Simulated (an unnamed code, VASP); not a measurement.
**BiIr in VASP and in the unnamed code**

```
CELL_PARAMETERS angstrom
0.00000 3.12728 3.12728
3.12728 0.00000 3.12728
3.12728 3.12728 0.00000
ATOMIC_POSITIONS crystal
Ir 0.00000 0.00000 0.00000
Bi 0.25000 0.25000 0.25000
```

Change from the starting cell: volume scaled by 1.06.

Alike in both runs: task single point; functional PBE; k mesh 11 × 11 × 11; occupations fermi-dirac, width 0.03 eV; no spin polarisation.

|  | VASP | unnamed code |
| --- | --- | --- |
| version | VASP 6.6.1 | unnamed code |
| potentials or method | VASP PAW PBE potentials, release 64 (Ir, Bi_d), cutoff 520 eV | all-electron LAPW, scalar-relativistic |

|  | VASP | unnamed code | unnamed code less VASP |
| --- | --- | --- | --- |
| pressure (GPa) | -4.2 | -4.2 | -0.02 |

The unnamed code ran all-electron here, and VASP with PAW potentials.

Spin-orbit coupling is off throughout.

Time and hardware:

|  | VASP | unnamed code |
| --- | --- | --- |
| wall time | not given | 42 s |
| run on | 1 core | 1 thread |
| processor | AMD EPYC 7R43 (Zen 3) | Intel Xeon Platinum 8488C (Sapphire Rapids) |
| launch command | `mpirun -np 1 vasp_std > vasp.out` | `dft run input.yaml --threads 1 --pin off --max-ram 2048MiB --backend cpu --events-out ev --progress --plain --runs-dir out` |

Each time is that of a single run on a host shared with other jobs, which can slow it. A time includes anything else that the run computed. The unnamed code was a development build.
